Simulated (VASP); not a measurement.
# Ge2Sb2Te5 (P-3m1) in VASP: notebook, part 2 of 2

VASP 6.6.1. The steps go on from the part before.

## 3. Single point, PBEsol (the distance across one plane changed)

Contents of INCAR:

```
SYSTEM = Ge2Sb2Te5
PREC     = Accurate       ! precision mode
ENCUT    = 520            ! plane-wave cutoff, eV
EDIFF    = 1E-7           ! SCF threshold, eV
ISMEAR   = 0              ! smearing method
SIGMA    = 0.15           ! smearing width, eV
LREAL    = .False.        ! projectors in reciprocal space
LASPH    = .True.         ! aspherical terms in the spheres
NELM     = 80             ! most SCF steps
ALGO     = Normal         ! electronic algorithm
ISIF     = 2              ! what is computed and relaxed
LWAVE    = .False.        ! write WAVECAR
LCHARG   = .False.        ! write CHGCAR
GGA      = PS             ! functional
NBANDS   = 44             ! bands
```

Contents of KPOINTS:

```
regular mesh
0
Gamma
  11 11 3
  0 0 0
```

Contents of POSCAR:

```
Ge2Sb2Te5
1.0
   -4.2017346381      0.0000000000      0.0000000000
   -2.1008673191     -3.6388089366      0.0000000000
    0.0000000000      0.0000000000     16.8060817248
Ge Sb Te
2 2 5
Direct
    1.0000000000      1.0000000000      0.8530683876
    0.0000000000      0.0000000000      0.1647822932
    0.3333333333      0.3333333333      0.6277024844
    0.6666666667      0.6666666667      0.3901481964
    0.0000000000      0.0000000000      0.5089253404
    0.3333333333      0.3333333333      0.2860753463
    0.6666666667      0.6666666667      0.7317753345
    0.3333333333      0.3333333333      0.9371169773
    0.6666666667      0.6666666667      0.0807337035
```

Potentials or basis: VASP PAW PBE potentials, release 64 (Ge_d, Sb, Te).

On the command line:

```sh
cat potpaw_PBE.64/Ge_d/POTCAR potpaw_PBE.64/Sb/POTCAR potpaw_PBE.64/Te/POTCAR > POTCAR
mpirun -np 1 vasp_std > vasp.out
```

OUTCAR:

```text
SYSTEM = Ge2Sb2Te5
   PREC = Accurate
   ENCUT = 520
   EDIFF = 1E-7
   ISMEAR = 0
   LREAL = .False.
   LASPH = .True.
   NELM = 80
   ISIF = 2
   GGA = PS

 ion  position               nearest neighbor table
   1  0.000  0.000  0.853-   8 2.81   8 2.81   8 2.81   7 3.17   7 3.17   7 3.17
   2  0.000  0.000  0.165-   9 2.81   9 2.81   9 2.81   6 3.17   6 3.17   6 3.17
   3  0.333  0.333  0.628-   7 2.99   7 2.99   7 2.99   5 3.14   5 3.14   5 3.14
   4  0.667  0.667  0.390-   6 2.99   6 2.99   6 2.99   5 3.14   5 3.14   5 3.14
   5  0.000  0.000  0.509-   3 3.14   4 3.14   4 3.14   3 3.14   3 3.14   4 3.14
   6  0.333  0.333  0.286-   4 2.99   4 2.99   4 2.99   2 3.17   2 3.17   2 3.17
   7  0.667  0.667  0.732-   3 2.99   3 2.99   3 2.99   1 3.17   1 3.17   1 3.17
   8  0.333  0.333  0.937-   1 2.81   1 2.81   1 2.81   9 3.42   9 3.42   9 3.42
   9  0.667  0.667  0.081-   2 2.81   2 2.81   2 2.81   8 3.42   8 3.42   8 3.42

  LATTYP: Found a hexagonal cell.
 ALAT       =     4.2017346382
 C/A-ratio  =     3.9997960776

  Lattice vectors:

 A1 = (   2.1008673191,   3.6388089366,   0.0000000000)
[... 202 lines left out ...]
      1     -17.8482      2.00000
      2     -17.8482      2.00000
      3     -17.8481      2.00000
      4     -17.8481      2.00000
      5     -17.8359      2.00000
      6     -17.8359      2.00000
[... 1117 lines left out ...]
     43       9.8942      0.00000
     44      10.1418      0.00000

 [... further k-points ...]

------------------------ aborting loop because EDIFF is reached ----------------------------------------

  FORCE on cell =-STRESS in cart. coord.  units (eV):
  Direction    XX          YY          ZZ          XY          YZ          ZX
  --------------------------------------------------------------------------------------
  -------------------------------------------------------------------------------------
  Total        0.8134344      0.8134344      1.0666599      0.0000000     -0.0000000      0.0000000
  in kB        5.0719948      5.0719948      6.6509276      0.0000000     -0.0000000      0.0000000
  external PRESSURE =       5.5983057 kB  Pullay stress =       0.0000000 kB

 VOLUME and BASIS-vectors are now :
 -----------------------------------------------------------------------------
  energy-cutoff  :      520.00
  volume of cell :      256.95
      direct lattice vectors                 reciprocal lattice vectors
    -4.201734638  0.000000000  0.000000000    -0.237996943  0.137407599  0.000000000
    -2.100867319 -3.638808937  0.000000000     0.000000000 -0.274815198  0.000000000
     0.000000000  0.000000000 16.806081725     0.000000000  0.000000000  0.059502269

 POSITION                                       TOTAL-FORCE (eV/Angst)
 -----------------------------------------------------------------------------------
      0.00000      0.00000     14.33674        -0.000000     -0.000000     -0.094199
      0.00000      0.00000      2.76934         0.000000      0.000000      0.094199
     -2.10087     -1.21294     10.54922        -0.000000     -0.000000     -0.051916
     -4.20173     -2.42587      6.55686         0.000000      0.000000      0.051916
      0.00000      0.00000      8.55304         0.000000     -0.000000     -0.000000
     -2.10087     -1.21294      4.80781        -0.000000     -0.000000     -0.063363
     -4.20173     -2.42587     12.29828         0.000000      0.000000      0.063363
     -2.10087     -1.21294     15.74926         0.000000      0.000000     -0.187589
     -4.20173     -2.42587      1.35682        -0.000000     -0.000000      0.187589
 -----------------------------------------------------------------------------------
    total drift:                               -0.000000     -0.000000     -0.000057

  FREE ENERGIE OF THE ION-ELECTRON SYSTEM (eV)
  ---------------------------------------------------
  free  energy   TOTEN  =       -37.4000243938 eV

  energy  without entropy=      -37.3870757970  energy(sigma->0) =      -37.39355010
```

OSZICAR:

```text
N       E                     dE             d eps       ncg     rms          rms(c)
DAV:   1     0.617448695071E+03    0.61745E+03   -0.27672E+04  4684   0.213E+03
DAV:   2     0.684094180412E+02   -0.54904E+03   -0.52706E+03  3944   0.619E+02
[... 13 lines left out ...]
DAV:  16    -0.374000287123E+02    0.43461E-04   -0.23497E-04  4736   0.663E-02    0.103E-01
DAV:  17    -0.374000372459E+02   -0.85336E-05   -0.63801E-05  4396   0.257E-02    0.132E-01
DAV:  18    -0.374000358686E+02    0.13774E-05   -0.13818E-06  4640   0.600E-03    0.127E-01
DAV:  19    -0.374000351680E+02    0.70055E-06   -0.13967E-07  2660   0.133E-03    0.121E-01
DAV:  20    -0.374000241112E+02    0.11057E-04   -0.20489E-05  4836   0.183E-02    0.378E-02
DAV:  21    -0.374000244170E+02   -0.30581E-06   -0.58832E-06  3640   0.839E-03    0.203E-02
DAV:  22    -0.374000243938E+02    0.23262E-07   -0.14908E-07  3132   0.210E-03
   1 F= -.37400024E+02 E0= -.37393550E+02  d E =-.129486E-01
```

stdout:

```text
POSCAR found type information on POSCAR GeSbTe
 POSCAR found :  3 types and       9 ions
 scaLAPACK will be used
 -----------------------------------------------------------------------------
|                                                                             |
|                                                                             |
|     You enforced a specific xc type in the INCAR file but a different       |
|     I HOPE YOU KNOW WHAT YOU ARE DOING!                                     |
|                                                                             |
 -----------------------------------------------------------------------------

 LDA part: xc-table for (Slater+PW92), standard interpolation
 POSCAR, INCAR and KPOINTS ok, starting setup
 FFT: planning ... GRIDC
 FFT: planning ... GRID_SOFT
 FFT: planning ... GRID
 WAVECAR not read
 entering main loop
```

Run time: 7.7 min. Hardware: 1 thread of AMD EPYC 9R45 (Zen 5), shared host; peak memory 0.59 GiB.

Results:

- Free energy: -37.4000 eV
- Pressure: 0.6 GPa
- Largest force: 0.188 eV/Å
- Band gap on the k mesh: zero (bands 34 and 35 overlap by 0.05 eV)

Forces on the atoms (eV/Å):
```
Ge   0.000  0.000 -0.094
Ge   0.000  0.000  0.094
Sb   0.000  0.000 -0.052
Sb   0.000  0.000  0.052
Te   0.000  0.000  0.000
Te   0.000  0.000 -0.063
Te   0.000  0.000  0.063
Te   0.000  0.000 -0.188
Te   0.000  0.000  0.188
```

Stress tensor (GPa, compression positive):
```
0.51 0.00 0.00
0.00 0.51 0.00
0.00 0.00 0.67
```

Levels at points of the mesh, in eV from the Fermi level:
```tsv
k point	band 32	band 33	band 34	band 35	band 36	band 37
(0.00, 0.00, 0.00)	-1.35	-1.03	-0.11	-0.01	-0.01	0.64
```

Caveat: the cell differs from its parent crystal (the distance across one plane changed); the PAW data sets were made with another functional, which shifts forces and pressure a little; spin-orbit coupling is left out, which moves the levels of the heavy elements.

## 4. Single point, PBEsol (the distance across one plane changed)

Contents of INCAR:

```
SYSTEM = Ge2Sb2Te5
PREC = Accurate ; ENCUT = 520
EDIFF = 1E-6 ; ISMEAR = 0
SIGMA = 0.15 ; LREAL = .False.
LASPH = .True. ; NELM = 100
ALGO = Normal ; ISIF = 2
LWAVE = .False. ; LCHARG = .False.
GGA = PS ; NBANDS = 44
```

KPOINTS is that of step 3.

Contents of POSCAR:

```
Ge2Sb2Te5
1.0
   -4.2017346381      0.0000000000      0.0000000000
   -2.1008673191     -3.6388089366      0.0000000000
    0.0000000000      0.0000000000     17.3560817248
Ge Sb Te
2 2 5
Direct
    1.0000000000      1.0000000000      0.8260353498
    0.0000000000      0.0000000000      0.1595604774
    0.3333333333      0.3333333333      0.6078111073
    0.6666666667      0.6666666667      0.3777847199
    0.0000000000      0.0000000000      0.4927979136
    0.3333333333      0.3333333333      0.2770098531
    0.6666666667      0.6666666667      0.7085859741
    0.3333333333      0.3333333333      0.9074205086
    0.6666666667      0.6666666667      0.0781753186
```

On the command line:

```sh
cat potpaw_PBE.64/Ge_d/POTCAR potpaw_PBE.64/Sb/POTCAR potpaw_PBE.64/Te/POTCAR > POTCAR
mpirun -np 1 vasp_std > vasp.out
```

Wall time 7 min (1 thread of AMD EPYC 9R45 (Zen 5), shared host); peak memory 0.63 GiB.

It converged, with:

```
Free energy            : -37.4198 eV
Pressure               : -0.2 GPa
Largest force          : 0.084 eV/Å
Band gap on the k mesh : zero (bands 34 and 35 overlap by 0.04 eV)
```

Forces in eV/Å, atoms in the order of the input:
```
Ge   0.000  0.000  0.012
Ge   0.000  0.000 -0.012
Sb   0.000  0.000 -0.021
Sb   0.000  0.000  0.021
Te   0.000  0.000  0.000
Te   0.000  0.000 -0.020
Te   0.000  0.000  0.020
Te   0.000  0.000  0.084
Te   0.000  0.000 -0.084
```

Levels at points of the mesh, in eV from the Fermi level:
```tsv
k point	band 32	band 33	band 34	band 35	band 36	band 37
(0.00, 0.00, 0.00)	-1.29	-1.02	-0.10	0.02	0.02	0.36
```

Caveat: the cell differs from its parent crystal (the distance across one plane changed); the PAW data sets were made with another functional, which shifts forces and pressure a little; spin-orbit coupling is left out, which moves the levels of the heavy elements; this functional lacks dispersion, which binds layers or chains, so the pressure and a relaxed spacing across them are unreliable.

## 5. The runs side by side

| cell | gap on the mesh (eV) | pressure (GPa) | largest force (eV/Å) |
| --- | --- | --- | --- |
| a = 4.202, b = 4.202, c = 18.606 Å, angles 90.0, 90.0, 60.0°, 9 atoms | 0.10 | -0.5 | 0.05 |
| a = 4.202, b = 4.202, c = 16.806 Å, angles 90.0, 90.0, 60.0°, 9 atoms | none | 0.6 | 0.19 |
| a = 4.202, b = 4.202, c = 17.356 Å, angles 90.0, 90.0, 60.0°, 9 atoms | none | -0.2 | 0.08 |

Alike in all rows: task single point; level PBEsol; potentials or basis VASP PAW PBE potentials, release 64 (Ge_d, Sb, Te); no spin polarisation; k mesh 11 × 11 × 3; cutoff (eV) 520; smearing gaussian 0.15 eV.

Caveats: the PAW data sets were made with another functional, which shifts forces and pressure a little; spin-orbit coupling is left out, which moves the levels of the heavy elements; this functional lacks dispersion, which binds layers or chains, so the pressure and a relaxed spacing across them are unreliable (at least some runs).

Absolute energies hang on the potentials; compare differences alone.
